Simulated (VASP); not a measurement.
# Sb in VASP: single point with PBE+D3(BJ)

Aim: the single point of Sb with PBE+D3(BJ).

All numbers are computed with VASP 6.6.1; they aren't measurements. Logs are shortened: lines on timing, memory, paths and dates and some standing lists are left out, and cuts for length are marked.

**1. The cell of the first run**

The cell holds a slab with vacuum, 2 atoms: a = 4.131 Å, b = 4.131 Å, c = 23.250 Å, α = 90.00°, β = 90.00°, γ = 120.00°.

**2. Single point, PBE+D3(BJ)**

Input file INCAR:

```
  PREC = Accurate
  ENCUT = 400
  EDIFF = 1E-6
  ISMEAR = 0
  SIGMA = 0.04
  LREAL = F
  LASPH = T
  NELM = 120
  ALGO = Normal
  ISIF = 2
  LWAVE = F
  LCHARG = F
  LDIPOL = T
  IDIPOL = 3
  DIPOL = 0.5 0.5 0.645
  GGA = PE
  IVDW = 12
  NBANDS = 12
  GGA_COMPAT = F
  NELMDL = -8
```

Input file KPOINTS:

```
Automatic mesh
0
Gamma
  12 12 1
```

Input file POSCAR:

```
Sb
1.0
    4.1313930608      0.0000000000      0.0000000000
   -2.0656965304      3.5778913437      0.0000000000
    0.0000000000      0.0000000000     23.2500000000
Sb
2
Direct
    0.0000000000      0.0000000000      0.6099824152
    0.6666666667      0.3333333333      0.6798727875
```

Potentials or basis: VASP PAW PBE potentials, release 64 (Sb).

Run with:

```sh
$ cat potpaw_PBE.64/Sb/POTCAR > POTCAR
$ mpirun -np 1 vasp_std > vasp.out
```

OUTCAR:

```text
PREC = Accurate
   ENCUT = 400
   EDIFF = 1E-6
   ISMEAR = 0
   LREAL = F
   LASPH = T
   NELM = 120
   ISIF = 2
   GGA = PE
   IVDW = 12
   NELMDL = -8
 IVDW          = 12

 ion  position               nearest neighbor table
   1  0.000  0.000  0.610-   2 2.89   2 2.89   2 2.89
   2  0.667  0.333  0.680-   1 2.89   1 2.89   1 2.89

  LATTYP: Found a hexagonal cell.
 ALAT       =     4.1313930608
 C/A-ratio  =     5.6276417319

  Lattice vectors:

 A1 = (   4.1313930608,   0.0000000000,   0.0000000000)
 A2 = (  -2.0656965304,   3.5778913437,   0.0000000000)
 A3 = (   0.0000000000,   0.0000000000,  23.2500000000)

Analysis of symmetry for initial positions (statically):
=====================================================================
 Subroutine PRICEL returns:
 Original cell was already a primitive cell.

 Routine SETGRP: Setting up the symmetry group for a
 hexagonal supercell.

 Subroutine GETGRP returns: Found 12 space group operations
 (whereof  6 operations were pure point group operations)
 out of a pool of 24 trial point group operations.

The static configuration has the point symmetry C_3v.
 The point group associated with its full space group is D_3d.

Analysis of symmetry for dynamics (positions and initial velocities):
=====================================================================
 Subroutine PRICEL returns:
 Original cell was already a primitive cell.

 Routine SETGRP: Setting up the symmetry group for a
 hexagonal supercell.

 Subroutine GETGRP returns: Found 12 space group operations
 (whereof  6 operations were pure point group operations)
 out of a pool of 24 trial point group operations.

The dynamic configuration has the point symmetry C_3v.
 The point group associated with its full space group is D_3d.

 Subroutine INISYM returns: Found 12 space group operations
 (whereof  6 operations are pure point group operations),
 and found     1 'primitive' translations

----------------------------------------------------------------------------------------

                                     Primitive cell

  volume of cell :     343.6740

  direct lattice vectors                    reciprocal lattice vectors
     4.131393061  0.000000000  0.000000000     0.242049107  0.139747117  0.000000000
    -2.065696530  3.577891344  0.000000000     0.000000000  0.279494234  0.000000000
     0.000000000  0.000000000 23.250000000     0.000000000  0.000000000  0.043010753

  length of vectors
     4.131393061  4.131393061 23.250000000     0.279494234  0.279494234  0.043010753

  position of ions in fractional coordinates (direct lattice)
     0.000000000  0.000000000  0.609982415
     0.666666667  0.333333333  0.679872788

  ion indices of the primitive-cell ions
   primitive index   ion index
                 1           1
                 2           2

----------------------------------------------------------------------------------------

 KPOINTS: Automatic mesh

Automatic generation of k-mesh.
 Grid dimensions read from file:
 generate k-points for:   12   12    1

 Generating k-lattice:

  Cartesian coordinates                     Fractional coordinates (reciprocal lattice)
     0.020170759  0.011645593  0.000000000     0.083333333 -0.000000000  0.000000000
     0.000000000  0.023291186  0.000000000     0.000000000  0.083333333  0.000000000
     0.000000000  0.000000000  0.043010753     0.000000000  0.000000000  1.000000000

  Length of vectors
     0.023291186  0.023291186  0.043010753

  Shift w.r.t. Gamma in fractional coordinates (k-lattice)
     0.000000000  0.000000000  0.000000000

 Subroutine IBZKPT returns following result:
 ===========================================

 Found     19 irreducible k-points:

 Following reciprocal coordinates:
            Coordinates               Weight
  0.000000  0.000000  0.000000      1.000000
  0.083333  0.000000  0.000000      6.000000
  0.166667 -0.000000  0.000000      6.000000
  0.250000  0.000000  0.000000      6.000000
  0.333333  0.000000  0.000000      6.000000
  0.416667  0.000000  0.000000      6.000000
[... 11 lines left out ...]
  0.333333  0.250000  0.000000     12.000000
  0.333333  0.333333  0.000000      2.000000
   k-points           NKPTS =     19   k-points in BZ     NKDIM =     19   number of bands    NBANDS=     12
   number of dos      NEDOS =    301   number of ions     NIONS =      2
   total plane-waves  NPLWV = 125440
   dimension x,y,z NGX =    28 NGY =   28 NGZ =  160
   dimension x,y,z NGXF=    56 NGYF=   56 NGZF=  320
   ions per type =               2
   NGX,Y,Z   is equivalent  to a cutoff of  11.27, 11.27, 11.44 a.u.
   NGXF,Y,Z  is equivalent  to a cutoff of  22.53, 22.53, 22.88 a.u.
 SYSTEM =  unknown system
   PREC   = accura    normal or accurate (medium, high low for compatibility)
   ISTART =      0    job   : 0-new  1-cont  2-samecut
   ICHARG =      2    charge: 1-file 2-atom 10-const
   ISPIN  =      1    spin polarized calculation?
   LNONCOLLINEAR =      F non collinear calculations
   LSORBIT =      F    spin-orbit coupling
   LASPH  =      T    aspherical Exc in radial PAW
   ENCUT  =  400.0 eV  29.40 Ry    5.42 a.u.   6.74  6.74 37.91*2*pi/ulx,y,z
   NELM   =    120;   NELMIN=  2; NELMDL= -8     # of ELM steps
   EDIFF  = 0.1E-05   stopping-criterion for ELM
   LREAL  =      F    real-space projection
[... 7 lines left out ...]
   TEBEG  =    0.0;   TEEND  =   0.0 temperature during run
   PSTRESS=    0.0 pullay stress
   NELECT =      10.0000    total number of electrons
   NUPDOWN=      -1.0000    fix difference up-down
   EMIN   =  10.00;   EMAX   =-10.00  energy-range for DOS
   EFERMI =   0.00;   METHOD = LEGACY
   ISMEAR =     0;   SIGMA  =   0.04  broadening in eV -4-tet -1-fermi 0-gaus
   EFERMI_NEDOS =   21; number of points for ismear=-14 and -15
   IALGO  =     38    algorithm
   IMIX   =      4    mixing-type and parameters
     AMIX     =   0.40;   BMIX     =  1.00
     AMIX_MAG =   1.60;   BMIX_MAG =  1.00
  volume/ion in A,a.u.               =     171.84      1159.61
  Fermi-wavevector in a.u.,A,eV,Ry     =   0.503531  0.951535  3.449664  0.253543
  Thomas-Fermi vector in A             =   1.513097
   LORBIT       =      0    0 simple, 1 ext, 2 COOP (PROOUT), +10 PAW based schemes
   GGA     = PE    functional components
   LHFCALC =     F    Hartree Fock is set to
   AEXX    =    0.0000 exact exchange contribution
   IVDW    =    12    specifies the selected vdW correction
   LEPSILON=     F    determine dielectric tensor
   LRPA    =     F    only Hartree local field effects (RPA)
 non-spin polarized calculation
 Gauss-broadening in eV      SIGMA  =   0.04
  energy-cutoff  :      400.00
  volume of cell :      343.67
 maximum number of plane-waves:      6265
 NGX is ok and might be reduce to    28

 dipolmoment           0.000000      0.000000     -0.000000 electrons x Angstroem

 number of electron      10.0000000 magnetization

 dipolmoment           0.000000      0.000000      0.000001 electrons x Angstroem

 Free energy of the ion-electron system (eV)
  ---------------------------------------------------
  ext. energy  EPLUGINS =         0.00000000
  ---------------------------------------------------
  free energy    TOTEN  =        -8.10529630 eV

  energy without entropy =       -8.10529630  energy(sigma->0) =       -8.10529630

 E-fermi :  -2.6952     XC(G=0):  -2.3111

 val. band max:       -2.9177414843   @ k =   0.0000   0.0000   0.0000
 cond. band min:      -1.5631557122   @ k =   0.3333   0.0000   0.0000
 fundamental gap:      1.3545857721
 Fermi energy:        -2.6951635560

 k-point     1 :       0.0000    0.0000    0.0000
  band No.  band energies     occupation
      1     -14.1215      2.00000
      2      -9.0960      2.00000
      3      -3.3812      2.00000
      4      -2.9177      2.00000
      5      -2.9177      2.00000
      6      -1.3695      0.00000
      7      -0.0947      0.00000
      8      -0.0947      0.00000
      9       1.4727      0.00000
     10       1.7133      0.00000
     11       2.3006      0.00000
     12       2.7047      0.00000

 k-point     2 :       0.0833    0.0000    0.0000
  band No.  band energies     occupation
      1     -14.0484      2.00000
      2      -9.0970      2.00000
      3      -3.6338      2.00000
      4      -3.3511      2.00000
      5      -3.0843      2.00000
      6      -0.8563      0.00000
      7      -0.1897      0.00000
      8       0.0708      0.00000
      9       1.5677      0.00000
     10       1.7961      0.00000
     11       2.3803      0.00000
     12       2.7877      0.00000

 k-point     3 :       0.1667   -0.0000    0.0000
  band No.  band energies     occupation
      1     -13.8317      2.00000
      2      -9.1354      2.00000
      3      -4.6777      2.00000
      4      -3.4555      2.00000
      5      -3.2954      2.00000
      6      -1.0999      0.00000
      7       0.3865      0.00000
      8       0.3979      0.00000
      9       1.8041      0.00000
     10       2.0350      0.00000
     11       2.5974      0.00000
     12       3.0187      0.00000

 k-point     4 :       0.2500    0.0000    0.0000
  band No.  band energies     occupation
      1     -13.4801      2.00000
      2      -9.3175      2.00000
      3      -5.4722      2.00000
      4      -3.8506      2.00000
      5      -3.3418      2.00000
      6      -1.4992      0.00000
      7       0.5874      0.00000
      8       0.6391      0.00000
      9       2.0684      0.00000
     10       2.4117      0.00000
     11       2.9485      0.00000
     12       3.3513      0.00000

 k-point     5 :       0.3333    0.0000    0.0000
  band No.  band energies     occupation
      1     -13.0163      2.00000
      2      -9.7437      2.00000
      3      -5.8334      2.00000
      4      -4.1728      2.00000
      5      -3.6394      2.00000
      6      -1.5632      0.00000
      7       0.2293      0.00000
      8       0.7252      0.00000
      9       2.5512      0.00000
     10       2.6390      0.00000
     11       3.3128      0.00000
     12       3.8084      0.00000
[... 153 lines left out ...]
      1     -11.9990      2.00000
      2     -10.7685      2.00000
      3      -5.9582      2.00000
      4      -4.9357      2.00000
      5      -4.2741      2.00000
      6      -0.7513      0.00000
      7       0.0499      0.00000
      8       0.4626      0.00000
      9       2.6479      0.00000
     10       4.2995      0.00000
     11       4.4457      0.00000
     12       4.5734      0.00000

 k-point    17 :       0.2500    0.2500    0.0000
  band No.  band energies     occupation
      1     -12.3275      2.00000
      2     -10.3733      2.00000
      3      -5.8865      2.00000
      4      -5.3188      2.00000
      5      -3.8814      2.00000
      6      -0.7959      0.00000
      7      -0.0571      0.00000
      8       1.0048      0.00000
      9       3.2173      0.00000
     10       3.4869      0.00000
     11       3.9118      0.00000
     12       3.9355      0.00000

 k-point    18 :       0.3333    0.2500    0.0000
  band No.  band energies     occupation
      1     -11.8350      2.00000
      2     -10.8710      2.00000
      3      -6.2041      2.00000
      4      -4.9656      2.00000
      5      -4.2670      2.00000
      6      -1.0930      0.00000
      7       0.4028      0.00000
      8       0.8405      0.00000
      9       3.3711      0.00000
     10       3.9777      0.00000
     11       4.2389      0.00000
     12       4.5453      0.00000

 k-point    19 :       0.3333    0.3333    0.0000
  band No.  band energies     occupation
      1     -11.3436      2.00000
      2     -11.3436      2.00000
      3      -6.3723      2.00000
      4      -4.6090      2.00000
      5      -4.6090      2.00000
      6      -1.2856      0.00000
      7       0.7675      0.00000
      8       0.7675      0.00000
      9       3.7659      0.00000
     10       4.3585      0.00000
     11       4.3585      0.00000
     12       4.8309      0.00000

------------------------ aborting loop because EDIFF is reached ----------------------------------------

 vacuum level on the upper side and lower side of the slab       (xc-potential included)        -0.007        -0.007

 Edisp (eV)   -0.45868

 E8    (eV) :    -0.2283

  FORCE on cell =-STRESS in cart. coord.  units (eV):
  Direction    XX          YY          ZZ          XY          YZ          ZX
  --------------------------------------------------------------------------------------
  -------------------------------------------------------------------------------------
  Total      -0.50886    -0.50886     0.16923     0.00000     0.00000     0.00000
  in kB      -2.37227    -2.37227     0.78895     0.00000     0.00000     0.00000
  external pressure =       -1.32 kB  Pullay stress =        0.00 kB

 VOLUME and BASIS-vectors are now :
 -----------------------------------------------------------------------------
  energy-cutoff  :      400.00
  volume of cell :      343.67
      direct lattice vectors                 reciprocal lattice vectors
     4.131393061  0.000000000  0.000000000     0.242049107  0.139747117  0.000000000
    -2.065696530  3.577891344  0.000000000     0.000000000  0.279494234  0.000000000
     0.000000000  0.000000000 23.250000000     0.000000000  0.000000000  0.043010753

 POSITION                                       TOTAL-FORCE (eV/Angst)
 -----------------------------------------------------------------------------------
      0.00000      0.00000     14.18209        -0.000000     -0.000000     -0.108085
      2.06570      1.19263     15.80704         0.000000      0.000000      0.108085
 -----------------------------------------------------------------------------------
    total drift:                               -0.000000      0.000000      0.000008

  FREE ENERGIE OF THE ION-ELECTRON SYSTEM (eV)
  ---------------------------------------------------
  free  energy   TOTEN  =        -8.5639738448 eV

  energy  without entropy=       -8.5639738448  energy(sigma->0) =       -8.56397384

 vacuum level on the upper side and lower side of the slab         1.996         1.996
```

Wall time 62 s (1 thread of Intel Xeon 8481C, shared host); peak memory 0.33 GiB.

Results:

- Free energy: -8.5640 eV
- Largest force: 0.108 eV/Å
- Band gap on the k mesh: 1.35 eV (least direct gap 1.55 eV)
- Dispersion energy per atom: -0.229 eV

Forces on the atoms (eV/Å):
```
Sb   0.000  0.000 -0.108
Sb   0.000  0.000  0.108
```

Caveat: spin-orbit coupling is left out, which moves the levels of the heavy elements.
